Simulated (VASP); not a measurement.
Write the native input for VASP 6.6.1 that does the following.

```
Task                   : relaxation of cell and atoms
Functional             : PBE
Dispersion             : D3(BJ)
Potentials or basis    : VASP PAW PBE potentials, release 64 (Ba_sv, Zr_sv, O)
Cutoff                 : 600 eV
k mesh                 : 6 × 6 × 6
Occupations            : gaussian, width 0.02 eV
Spin                   : no spin polarisation
Dipole correction      : no
Further INCAR settings : ALGO = Normal; EDIFF = 1e-07; IBRION = 2; EDIFFG = -0.002; NSW = 100; ISIF = 3
```

The structure of BaZrO3 lies in POSCAR:

```
BaZrO3
1.0
    4.2000000000      0.0000000000      0.0000000000
    0.0000000000      4.2000000000      0.0000000000
    0.0000000000      0.0000000000      4.2000000000
Ba Zr O
1 1 3
Direct
    0.0000000000      0.0000000000      0.0000000000
    0.5000000000      0.5000000000      0.5000000000
    0.5000000000      0.5000000000      0.0000000000
    0.0000000000      0.5000000000      0.5000000000
    0.5000000000      0.0000000000      0.5000000000
```

The input as run:

INCAR

```
PREC     = Accurate       # precision mode
ENCUT    = 600            # plane-wave cutoff, eV
EDIFF    = 1E-7           # SCF threshold, eV
ISMEAR   = 0              # smearing method
SIGMA    = 0.02           # smearing width, eV
LREAL    = False          # projectors in reciprocal space
LASPH    = True           # aspherical terms in the spheres
NELM     = 120            # most SCF steps
ALGO     = Normal         # electronic algorithm
ISIF     = 3              # what is computed and relaxed
LWAVE    = False          # write WAVECAR
LCHARG   = False          # write CHGCAR
GGA      = PE             # functional
IVDW     = 12             # dispersion correction
IBRION   = 2              # ionic algorithm
NSW      = 100            # ionic steps
EDIFFG   = -0.002         # ionic threshold
GGA_COMPAT= False        
NELMIN   = 4
```

KPOINTS

```
Automatic mesh
0
Gamma
  6 6 6
```

Potentials or basis: VASP PAW PBE potentials, release 64 (Ba_sv, Zr_sv, O).

Command:

```sh
$ cat potpaw_PBE.64/Ba_sv/POTCAR potpaw_PBE.64/Zr_sv/POTCAR potpaw_PBE.64/O/POTCAR > POTCAR
$ mpirun -np 1 vasp_std > vasp.out
```

Results of the run:

The relaxed volume is 14.93 Å³/atom. The relaxed cell is a = 4.211 Å, b = 4.211 Å, c = 4.211 Å, α = 90.00°, β = 90.00°, γ = 90.00° and the space group after relaxing (to 0.1 Å) is Pm-3m (No. 221). The energy gained by relaxing is 0.4 meV/atom, the ionic steps are 3 and the pressure after relaxing is 0.0 GPa. The band gap on the k mesh is 3.16 eV (least direct gap 3.40 eV) and the dispersion energy per atom is -0.242 eV.

Caveat: spin-orbit coupling is left out, which moves the levels of the heavy elements.

Wall time 98 s on 1 thread of Intel Xeon 8481C, with other jobs on the host, peak memory 0.25 GiB.
